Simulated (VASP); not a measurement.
Wanted: the native input for a VASP 6.6.1 run.

* Task: single point
* Functional: PBE
* Potentials or basis: VASP PAW PBE potentials, release 64 (Sn_d, Te, O)
* Cutoff: 600 eV
* k mesh: 4 × 4 × 4
* Occupations: gaussian, width 0.1 eV
* Spin: no spin polarisation
* Dipole correction: no
* Further INCAR settings: ALGO = Normal; EDIFF = 1e-06; NBANDS = 35

The structure of Sn2Te3O lies in POSCAR:

```
Sn2Te3O
1.0
   -2.9665384700      2.9665384700      5.7719109000
    2.9665384700     -2.9665384700      5.7719109000
    2.9665384700      2.9665384700     -5.7719109000
Sn Te O
2 3 1
Direct
    0.7500000000      0.2500000000      0.5000000000
    0.2500000000      0.7500000000      0.5000000000
    0.6657489800      0.6657489800      0.0000000000
    0.3342510200      0.3342510200      0.0000000000
    0.0000000000      0.0000000000      0.0000000000
    0.5000000000      0.5000000000      0.0000000000
```

The cell was generated, and may not be a known phase.

One way to write it, as run:

INCAR

```
PREC     = Accurate       # precision mode
ENCUT    = 600            # plane-wave cutoff, eV
EDIFF    = 1E-6           # SCF threshold, eV
ISMEAR   = 0              # smearing method
SIGMA    = 0.1            # smearing width, eV
LREAL    = False          # projectors in reciprocal space
LASPH    = True           # aspherical terms in the spheres
NELM     = 120            # most SCF steps
ALGO     = Normal         # electronic algorithm
ISIF     = 2              # what is computed and relaxed
LWAVE    = False          # write WAVECAR
LCHARG   = True           # write CHGCAR
GGA      = PE             # functional
LELF     = True           # ELF
LVHAR    = True         
NBANDS   = 35             # bands
GGA_COMPAT= False
```

KPOINTS

```
regular mesh
0
Gamma
  4 4 4
```

Potentials or basis: VASP PAW PBE potentials, release 64 (Sn_d, Te, O).

Run with:

```bash
$ cat potpaw_PBE.64/Sn_d/POTCAR potpaw_PBE.64/Te/POTCAR potpaw_PBE.64/O/POTCAR > POTCAR
$ mpirun -np 1 vasp_std > vasp.out
```

Results of the run:

The pressure is -0.2 GPa, the largest force is 1.569 eV/Å and the band gap on the k mesh is zero (bands 26 and 27 overlap by 0.90 eV).

Caveat: spin-orbit coupling is left out, which moves the levels of the heavy elements; forces of over 1 eV/Å act on the atoms, so gaps and moduli don't describe the material at rest.

It took 3.1 min on 1 thread of Intel(R) Xeon(R) Platinum 8259CL CPU @ 2.50GHz (Skylake/Cascade Lake), on a shared host, peak memory 0.55 GiB.
